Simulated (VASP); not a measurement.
# Zn2CdSe3 (P1) in VASP: relaxation of cell and atoms with PBE

Aim: the relaxation of cell and atoms of Zn2CdSe3 with PBE.

Everything below comes from runs of VASP 6.6.1. Logs are shortened: lines on timing, memory, paths and dates and some standing lists are left out, and cuts for length are marked.

### Step 1. The cell of the first run

The typed cell holds 12 atoms: a = 4.247 Å, b = 4.272 Å, c = 20.447 Å, α = 92.59°, β = 88.74°, γ = 122.18°.

### Step 2. Relaxation of cell and atoms, PBE

File INCAR:

```
SYSTEM = Zn2CdSe3
  PREC = Accurate
  ENCUT = 600
  EDIFF = 1E-7
  ISMEAR = 0
  SIGMA = 0.1
  LREAL = .FALSE.
  LASPH = .TRUE.
  NELM = 80
  ALGO = Normal
  ISIF = 3
  LWAVE = .FALSE.
  LCHARG = .FALSE.
  GGA = PE
  IBRION = 2
  NSW = 80
  EDIFFG = -0.025
  KPAR = 4
```

File KPOINTS:

```
Automatic mesh
0
G
  6 6 1
  0 0 0
```

File POSCAR:

```
Zn2CdSe3
1.0
    4.2459077252     -0.0880854074      0.0451458328
   -2.1992380631      3.6614343746     -0.0947893073
    0.2240234895     -0.4137909969     20.4417637087
Zn Cd Se
4 2 6
Direct
    0.0176216403     -0.0167795685      0.1535252932
   -0.0435039788     -0.0331916390      0.8379918766
    0.6466150518      0.3744290537      0.6761714417
    0.6417235129      0.3723315582      1.0056325793
   -0.0609068015      0.0302435117      0.5088520391
    0.6776741556      0.3722086553      0.3246098881
   -0.0481495614     -0.0549612946      0.2679967977
    0.0220665057     -0.0263141255      0.6375252551
   -0.0182278185     -0.0343132292      0.9587499885
    0.7123165592      0.3115570696      0.1249805876
    0.7552577186      0.3359568427      0.4578044564
    0.6975130161      0.3688331655      0.7978817967
```

Potentials or basis: VASP PAW PBE potentials, release 64 (Zn, Cd, Se).

Run with:

```
$ cat potpaw_PBE.64/Zn/POTCAR potpaw_PBE.64/Cd/POTCAR potpaw_PBE.64/Se/POTCAR > POTCAR
$ mpirun -np 4 vasp_std > vasp.out
```

OUTCAR:

```text
SYSTEM = Zn2CdSe3
   PREC = Accurate
   ENCUT = 600
   EDIFF = 1E-7
   ISMEAR = 0
   LREAL = .FALSE.
   LASPH = .TRUE.
   NELM = 80
   ISIF = 3
   GGA = PE
   IBRION = 2
   NSW = 80
   EDIFFG = -0.025

 ion  position               nearest neighbor table
   1  0.018  0.983  0.154-   7 2.35  10 2.46  10 2.48  10 2.57
   2  0.956  0.967  0.838-  12 2.29   9 2.47  12 2.65  12 2.79
   3  0.647  0.374  0.676-   8 2.35   8 2.39  12 2.51
   4  0.642  0.372  0.006-   9 2.39  10 2.51   9 2.56   9 2.91
   5  0.939  0.030  0.509-  11 2.16   8 2.70  11 2.79  11 3.15
   6  0.678  0.372  0.325-   7 2.42  11 2.77   7 2.84   7 2.85
   7  0.952  0.945  0.268-   1 2.35   6 2.42   6 2.84   6 2.85
   8  0.022  0.974  0.638-   3 2.35   3 2.39   5 2.70
   9  0.982  0.966  0.959-   4 2.39   2 2.47   4 2.56   4 2.91
  10  0.712  0.312  0.125-   1 2.46   1 2.48   4 2.51   1 2.57
  11  0.755  0.336  0.458-   5 2.16   6 2.77   5 2.79   5 3.15
  12  0.698  0.369  0.798-   2 2.29   3 2.51   2 2.65   2 2.79

  LATTYP: Found a triclinic cell.
 ALAT       =     4.1182695421
 B/A-ratio  =     1.0312732680
 C/A-ratio  =     5.1994919448
 COS(alpha) =     0.0068054601
 COS(beta)  =     0.2666284771
 COS(gamma) =     0.4787140892

  Lattice vectors:

 A1 = (  -2.0466696621,  -3.5733489672,   0.0496434745)
 A2 = (  -4.2459077252,   0.0880854074,  -0.0451458328)
 A3 = (  -0.0714550885,  -6.8209923449, -20.2973309269)

Analysis of symmetry for initial positions (statically):
=====================================================================
 Subroutine PRICEL returns:
 Original cell was already a primitive cell.

 Routine SETGRP: Setting up the symmetry group for a
 triclinic supercell.

 Subroutine GETGRP returns: Found  1 space group operations
 (whereof  1 operations were pure point group operations)
 out of a pool of  2 trial point group operations.

The static configuration has the point symmetry C_1 .

Analysis of symmetry for dynamics (positions and initial velocities):
=====================================================================
 Subroutine PRICEL returns:
 Original cell was already a primitive cell.

 Routine SETGRP: Setting up the symmetry group for a
 triclinic supercell.

 Subroutine GETGRP returns: Found  1 space group operations
 (whereof  1 operations were pure point group operations)
 out of a pool of  2 trial point group operations.

The dynamic configuration has the point symmetry C_1 .

 Subroutine INISYM returns: Found  1 space group operations
 (whereof  1 operations are pure point group operations),
 and found     1 'primitive' translations

----------------------------------------------------------------------------------------

                                     Primitive cell

  volume of cell :     313.6694

  direct lattice vectors                    reciprocal lattice vectors
     4.245907725 -0.088085407  0.045145833     0.238489841  0.143256170  0.000286217
    -2.199238063  3.661434375 -0.094789307     0.005680951  0.276672645  0.005538269
     0.224023490 -0.413790997 20.441763709    -0.000500364  0.000966560  0.048944507

  length of vectors
     4.247061289  4.272204905 20.447178608     0.278208225  0.276786376  0.048956607

  position of ions in fractional coordinates (direct lattice)
     0.017621640  0.983220432  0.153525293
     0.956496021  0.966808361  0.837991877
     0.646615052  0.374429054  0.676171442
     0.641723513  0.372331558  0.005632579
     0.939093198  0.030243512  0.508852039
     0.677674156  0.372208655  0.324609888
     0.951850439  0.945038705  0.267996798
     0.022066506  0.973685874  0.637525255
     0.981772181  0.965686771  0.958749989
     0.712316559  0.311557070  0.124980588
     0.755257719  0.335956843  0.457804456
     0.697513016  0.368833165  0.797881797

  ion indices of the primitive-cell ions
   primitive index   ion index
                 1           1
                 2           2
                 3           3
                 4           4
                 5           5
                 6           6
                 7           7
                 8           8
                 9           9
                10          10
                11          11
                12          12

----------------------------------------------------------------------------------------

 KPOINTS: Automatic mesh

Automatic generation of k-mesh.
 Grid dimensions read from file:
 generate k-points for:    6    6    1

 Generating k-lattice:

  Cartesian coordinates                     Fractional coordinates (reciprocal lattice)
     0.039748307  0.023876028  0.000047703     0.166666667  0.000000000 -0.000000000
     0.000946825  0.046112107  0.000923045    -0.000000000  0.166666667  0.000000000
    -0.000500364  0.000966560  0.048944507     0.000000000  0.000000000  1.000000000

  Length of vectors
     0.046368037  0.046131063  0.048956607

  Shift w.r.t. Gamma in fractional coordinates (k-lattice)
     0.000000000  0.000000000  0.000000000

 Subroutine IBZKPT returns following result:
 ===========================================

 Found     20 irreducible k-points:

 Following reciprocal coordinates:
            Coordinates               Weight
  0.000000  0.000000  0.000000      1.000000
  0.166667  0.000000  0.000000      2.000000
  0.333333  0.000000 -0.000000      2.000000
  0.500000  0.000000  0.000000      1.000000
  0.000000  0.166667  0.000000      2.000000
  0.166667  0.166667 -0.000000      2.000000
[... 12 lines left out ...]
  0.333333  0.500000  0.000000      2.000000
  0.500000  0.500000 -0.000000      1.000000
   k-points           NKPTS =     20   k-points in BZ     NKDIM =     20   number of bands    NBANDS=     64
   number of dos      NEDOS =    301   number of ions     NIONS =     12
   total plane-waves  NPLWV = 217728
   dimension x,y,z NGX =    36 NGY =   36 NGZ =  168
   dimension x,y,z NGXF=    72 NGYF=   72 NGZF=  336
   ions per type =               4   2   6
   NGX,Y,Z   is equivalent  to a cutoff of  14.09, 14.01, 13.66 a.u.
   NGXF,Y,Z  is equivalent  to a cutoff of  28.18, 28.02, 27.32 a.u.
 SYSTEM =  Zn2CdSe3
   PREC   = accura    normal or accurate (medium, high low for compatibility)
   ISTART =      0    job   : 0-new  1-cont  2-samecut
   ICHARG =      2    charge: 1-file 2-atom 10-const
   ISPIN  =      1    spin polarized calculation?
   LNONCOLLINEAR =      F non collinear calculations
   LSORBIT =      F    spin-orbit coupling
   LASPH  =      T    aspherical Exc in radial PAW
   ENCUT  =  600.0 eV  44.10 Ry    6.64 a.u.   8.48  8.53 40.84*2*pi/ulx,y,z
   NELM   =     80;   NELMIN=  2; NELMDL= -5     # of ELM steps
   EDIFF  = 0.1E-06   stopping-criterion for ELM
   LREAL  =      F    real-space projection
   EDIFFG = -.3E-01   stopping-criterion for IOM
   NSW    =     80    number of steps for IOM
   IBRION =      2    ionic relax: 0-MD 1-quasi-New 2-CG
   NFREE  =      1    steps in history (QN), initial steepest desc. (CG)
   ISIF   =      3    stress and relaxation
   ISYM   =      2    0-nonsym 1-usesym 2-fastsym
   POTIM  = 0.5000    time-step for ionic-motion
   TEBEG  =    0.0;   TEEND  =   0.0 temperature during run
   PSTRESS=    0.0 pullay stress
   NELECT =     108.0000    total number of electrons
   NUPDOWN=      -1.0000    fix difference up-down
   EMIN   =  10.00;   EMAX   =-10.00  energy-range for DOS
   EFERMI =   0.00;   METHOD = LEGACY
   ISMEAR =     0;   SIGMA  =   0.10  broadening in eV -4-tet -1-fermi 0-gaus
   EFERMI_NEDOS =   21; number of points for ismear=-14 and -15
   IALGO  =     38    algorithm
   IMIX   =      4    mixing-type and parameters
     AMIX     =   0.40;   BMIX     =  1.00
     AMIX_MAG =   1.60;   BMIX_MAG =  1.00
  volume/ion in A,a.u.               =      26.14       176.40
  Fermi-wavevector in a.u.,A,eV,Ry     =   1.147428  2.168324 17.913304  1.316591
  Thomas-Fermi vector in A             =   2.284108
   LORBIT       =      0    0 simple, 1 ext, 2 COOP (PROOUT), +10 PAW based schemes
   GGA     = PE    functional components
   LHFCALC =     F    Hartree Fock is set to
   AEXX    =    0.0000 exact exchange contribution
   IVDW    =     0    specifies the selected vdW correction
   LEPSILON=     F    determine dielectric tensor
   LRPA    =     F    only Hartree local field effects (RPA)
 conjugate gradient relaxation of ions
 non-spin polarized calculation
 Gauss-broadening in eV      SIGMA  =   0.10
  energy-cutoff  :      600.00
  volume of cell :      313.67
 maximum number of plane-waves:     10516
 NGX is ok and might be reduce to    36

--------------------------------------- Ionic step        1  -------------------------------------------

 number of electron     108.0000001 magnetization

 Free energy of the ion-electron system (eV)
  ---------------------------------------------------
  ext. energy  EPLUGINS =         0.00000000
  ---------------------------------------------------
  free energy    TOTEN  =       -32.30300488 eV

  energy without entropy =      -32.30297346  energy(sigma->0) =      -32.30298917

------------------------ aborting loop because EDIFF is reached ----------------------------------------

  FORCE on cell =-STRESS in cart. coord.  units (eV):
  Direction    XX          YY          ZZ          XY          YZ          ZX
  --------------------------------------------------------------------------------------
  -------------------------------------------------------------------------------------
  Total        0.7228123      8.1865605      4.2696393     -4.1638725     -3.7808282      3.7567676
  in kB        3.6920197     41.8157582     21.8086955    -21.2684542    -19.3119193     19.1890215
  external PRESSURE =      22.4388245 kB  Pullay stress =       0.0000000 kB
[... 119 lines left out ...]
  FREE ENERGIE OF THE ION-ELECTRON SYSTEM (eV)
  ---------------------------------------------------
  free  energy   TOTEN  =       -33.7742028653 eV

  energy  without entropy=      -33.7727569402  energy(sigma->0) =      -33.77347990

[... ionic steps 4 to 24 ...]

--------------------------------------- Ionic step       25  -------------------------------------------

 number of electron     108.0000000 magnetization

------------------------ aborting loop because EDIFF is reached ----------------------------------------

  FORCE on cell =-STRESS in cart. coord.  units (eV):
  Direction    XX          YY          ZZ          XY          YZ          ZX
  --------------------------------------------------------------------------------------
  -------------------------------------------------------------------------------------
  Total       -0.0014517      0.0105753      0.0329068      0.0663330     -0.0064549      0.0079262
  in kB       -0.0075581      0.0550584      0.1713232      0.3453502     -0.0336062      0.0412664
  external PRESSURE =       0.0729412 kB  Pullay stress =       0.0000000 kB
[... 77 lines left out ...]
  energy  without entropy=      -34.8032826570  energy(sigma->0) =      -34.80328272

--------------------------------------- Ionic step       27  -------------------------------------------

 number of electron     108.0000002 magnetization

 Free energy of the ion-electron system (eV)
  ---------------------------------------------------
  ext. energy  EPLUGINS =         0.00000000
  ---------------------------------------------------
  free energy    TOTEN  =       -34.80383431 eV

  energy without entropy =      -34.80383420  energy(sigma->0) =      -34.80383425

 E-fermi :   1.5470     XC(G=0):  -8.9617

 val. band max:        1.2196415175   @ k =   0.0000   0.0000   0.0000
 cond. band min:       1.8671916555   @ k =   0.0000   0.0000   0.0000
 fundamental gap:      0.6475501380
 Fermi energy:         1.5469814123

 k-point     1 :       0.0000    0.0000    0.0000
  band No.  band energies     occupation
      1     -11.8461      2.00000
      2     -11.6819      2.00000
      3     -11.5121      2.00000
      4     -11.2939      2.00000
      5     -11.2880      2.00000
      6     -11.0978      2.00000
[... 1368 lines left out ...]
  FREE ENERGIE OF THE ION-ELECTRON SYSTEM (eV)
  ---------------------------------------------------
  free  energy   TOTEN  =       -34.8038343084 eV

  energy  without entropy=      -34.8038341964  energy(sigma->0) =      -34.80383425

 reached required accuracy - stopping structural energy minimisation
```

Run time: 78 min. Hardware: 4 MPI ranks of Oxide Virtual Turin-like, shared host; peak memory 0.82 GiB.

Results:

```yaml
Free_energy: -34.8038 eV
Relaxed_volume: 25.65 Å³/atom
Relaxed_cell: a = 4.149 Å, b = 4.155 Å, c = 20.610 Å, α = 89.89°, β = 90.01°, γ = 119.99°
Space_group_after_relaxing_to_0.1_Å: P3m1 (No. 156)
Energy_gained_by_relaxing: 208.4 meV/atom
Ionic_steps: 27
Pressure_after_relaxing: 0.0 GPa
Largest_force_after_relaxing: 0.025 eV/Å
Band_gap_on_the_k_mesh: 0.65 eV
```

Forces on the atoms (eV/Å):
```
Zn   0.000  0.009  0.006
Zn   0.007 -0.006  0.006
Zn   0.006 -0.012 -0.005
Zn  -0.001  0.000  0.019
Cd   0.007  0.009  0.002
Cd  -0.001  0.013 -0.014
Se   0.008 -0.009 -0.012
Se  -0.001  0.006 -0.008
Se   0.001  0.003  0.000
Se  -0.014  0.001  0.002
Se  -0.013 -0.020 -0.005
Se   0.001  0.006  0.008
```

The path:
```csv
step,energy change (eV),largest force (eV/Å),pressure (GPa),volume (Å³)
1,0.0000,6.8519,2.24,313.67
2,-1.3167,1.5584,-2.43,330.28
3,-1.4712,1.1456,-1.69,323.93
4,-1.4732,1.0894,-1.82,324.74
5,-1.9147,0.8829,-0.57,313.06
6,-2.0938,0.7160,1.40,300.71
7,-2.3204,0.5036,0.43,305.29
8,-2.3671,0.3851,-0.07,308.44
9,-2.4479,0.1892,-0.19,308.90
10,-2.4533,0.2439,-0.20,309.03
11,-2.4715,0.1360,0.11,307.10
12,-2.4740,0.1317,0.30,306.08
13,-2.4812,0.0924,-0.09,308.38
14,-2.4813,0.0913,-0.16,308.76
15,-2.4860,0.0821,-0.05,308.12
16,-2.4873,0.1049,0.05,307.57
17,-2.4915,0.0773,0.02,307.72
18,-2.4930,0.0681,-0.01,307.88
19,-2.4961,0.0542,-0.01,307.84
20,-2.4967,0.0622,-0.01,307.81
21,-2.4984,0.0392,0.02,307.67
22,-2.4990,0.0420,0.04,307.54
23,-2.4996,0.0277,-0.06,308.14
24,-2.4996,0.0289,-0.07,308.20
25,-2.5002,0.0254,0.01,307.74
26,-2.5003,0.0301,0.05,307.51
27,-2.5008,0.0246,0.01,307.75
```

Final structure:
```
CELL_PARAMETERS angstrom
4.14886 -0.00489 0.00137
-2.07279 3.60149 0.00308
-0.01178 0.01954 20.61029
ATOMIC_POSITIONS crystal
Zn 0.00110 0.99375 0.15525
Zn 0.99719 0.00086 0.83702
Zn 0.66578 0.33823 0.67809
Zn 0.66541 0.33001 0.99612
Cd 0.00482 0.00656 0.51013
Cd 0.66462 0.32898 0.32827
Se 0.99803 0.99619 0.27581
Se 0.99912 0.00435 0.63987
Se 0.99832 0.99682 0.95782
Se 0.66845 0.32820 0.11708
Se 0.67272 0.34130 0.45748
Se 0.66443 0.33475 0.79879
```

Levels at points of the mesh, in eV from the valence-band top:
| k point | band 52 | band 53 | band 54 | band 55 | band 56 | band 57 |
| --- | --- | --- | --- | --- | --- | --- |
| (0.00, 0.00, 0.00) | -0.30 | -0.01 | 0.00 | 0.65 | 1.74 | 1.96 |
| (0.50, 0.00, 0.00) | -1.28 | -1.22 | -0.79 | 2.37 | 2.47 | 2.74 |
| (0.00, 0.50, 0.00) | -1.27 | -1.21 | -0.78 | 2.40 | 2.46 | 2.76 |
| (0.50, 0.50, 0.00) | -1.27 | -1.22 | -0.79 | 2.37 | 2.48 | 2.75 |

Caveat: semilocal functionals underestimate gaps, and a narrow one can read as zero.
